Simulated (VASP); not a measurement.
Write the native input for VASP 6.6.1 that does the following.

```yaml
Task: relaxation of cell and atoms
Functional: PBE
Potentials_or_basis: VASP PAW PBE potentials, release 64 (Tm_3, Cd, C), 4f in core
Cutoff: 600 eV
k_mesh: 6 × 6 × 4
Occupations: gaussian, width 0.1 eV
Spin: no spin polarisation
Dipole_correction: no
Further_INCAR_settings: ALGO = Normal; EDIFF = 1e-07; IBRION = 2; EDIFFG = -0.04; NSW = 90; ISIF = 3
```

The structure of Tm2CdC2 lies in POSCAR:

```
Tm2CdC2
1.0
    4.4282983900      0.0000000000      0.0000000000
   -2.2141492000      3.8350189000      0.0000000000
    0.0000000000      0.0000000000      6.1151047400
Tm Cd C
2 1 2
Direct
    0.3333333300      0.6666666700      0.0000000000
    0.6666666700      0.3333333300      0.0000000000
    0.0000000000      0.0000000000      0.5000000000
    0.0000000000      0.0000000000      0.2123980600
    0.0000000000      0.0000000000      0.7876019400
```

The cell was generated, and may not be a known phase.

The input as run:

INCAR

```
SYSTEM = Tm2CdC2
PREC = Accurate
ENCUT = 600
EDIFF = 1E-7
ISMEAR = 0
SIGMA = 0.1
LREAL = .FALSE.
LASPH = .TRUE.
NELM = 200
ALGO = Normal
ISIF = 3
LWAVE = .FALSE.
LCHARG = .FALSE.
GGA = PE
IBRION = 2
NSW = 90
EDIFFG = -0.04
GGA_COMPAT = .FALSE.
NELMIN = 4
LMAXMIX = 6
```

KPOINTS

```
Automatic mesh
0
G
  6 6 4
  0 0 0
```

Potentials or basis: VASP PAW PBE potentials, release 64 (Tm_3, Cd, C), 4f in core.

The run is started by

```console
$ cat potpaw_PBE.64/Tm_3/POTCAR potpaw_PBE.64/Cd/POTCAR potpaw_PBE.64/C/POTCAR > POTCAR
$ mpirun -np 1 vasp_std > vasp.out
```

It gave:

```yaml
Relaxed_volume: 20.32 Å³/atom
Relaxed_cell: a = 4.611 Å, b = 4.611 Å, c = 5.518 Å, α = 90.00°, β = 90.00°, γ = 120.00°
Space_group_after_relaxing_to_0.1_Å: P6/mmm (No. 191)
Energy_gained_by_relaxing: 1040.4 meV/atom
Ionic_steps: 40
Pressure_after_relaxing: -0.1 GPa
Largest_force_after_relaxing: 0.021 eV/Å
Band_gap_on_the_k_mesh: zero (bands 19 and 20 overlap by 1.05 eV)
```

Caveat: spin-orbit coupling is left out, which moves the levels of the heavy elements; the 4f electrons are frozen in the core, so they carry no moment and show no levels.

Wall time 29 min on 1 thread of Intel(R) Xeon(R) Platinum 8488C (Sapphire Rapids), on a shared host, peak memory 0.29 GiB.
